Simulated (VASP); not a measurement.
## TiOsO3: single point with r2SCAN

TiOsO3:

```
Os Ti O
1.0
     4.72674    0.00000    0.00000
    -2.36337    4.09348    0.00000
    -2.36337    1.36449    5.26941
Os Ti O
2 2 6
Cartesian
  0.0000 0.0000 0.4397
  0.0000 2.7290 3.0744
  -2.3634 4.0935 3.2465
  2.3634 1.3645 0.6118
  -0.7574 1.3644 4.4535
  1.5605 2.7554 4.4535
  -0.8031 4.0672 4.4535
  0.8031 1.3382 1.8188
  -1.6060 2.7289 1.8188
  0.8029 4.1199 1.8188
```

| Item | Value |
| --- | --- |
| Program | VASP 6.6.1 |
| Task | single point |
| Functional | r2SCAN |
| Potentials or basis | VASP PAW PBE potentials, release 64 (Os_sv_GW, Ti_sv, O) |
| Cutoff | 770 eV |
| k mesh | 4 × 4 × 4 |
| Occupations | fermi-dirac, width 0.0136 eV |
| Spin | no spin polarisation |
| Dipole correction | no |
| Further INCAR settings | ALGO = Normal; EDIFF = 1e-06; NBANDS = 57 |

| Quantity | Value |
| --- | --- |
| Pressure | 1.0 GPa |
| Largest force | 0.031 eV/Å |
| Band gap on the k mesh | 0.02 eV |

Forces on the atoms (eV/Å):
```
Os   0.000  0.000 -0.031
Os   0.000  0.000 -0.031
Ti   0.000  0.000  0.012
Ti   0.000  0.000  0.012
O   -0.025  0.006  0.006
O    0.007 -0.025  0.006
O    0.018  0.019  0.006
O   -0.018  0.019  0.006
O    0.025  0.006  0.006
O   -0.007 -0.025  0.006
```

Levels at points of the mesh, in eV from the valence-band top:
| k point | band 44 | band 45 | band 46 | band 47 | band 48 | band 49 |
| --- | --- | --- | --- | --- | --- | --- |
| (0.00, 0.00, 0.00) | -1.33 | -1.33 | 0.00 | 0.02 | 0.02 | 1.28 |
| (0.50, 0.00, 0.00) | -1.58 | -1.33 | -1.33 | 1.00 | 1.00 | 1.28 |
| (0.50, 0.50, 0.00) | -1.81 | -1.55 | -0.88 | 0.79 | 0.97 | 1.01 |
| (0.00, 0.00, 0.50) | -1.39 | -1.15 | -1.15 | 0.59 | 0.59 | 0.59 |

Run time: 16 min on 1 thread of AMD EPYC 7R13 Processor (Zen 3), with other jobs on the host, peak memory 0.42 GiB.

Caveat: the PAW data sets were made with another functional, which shifts forces and pressure a little; spin-orbit coupling is left out, which moves the levels of the heavy elements. A k mesh can miss the band edges.
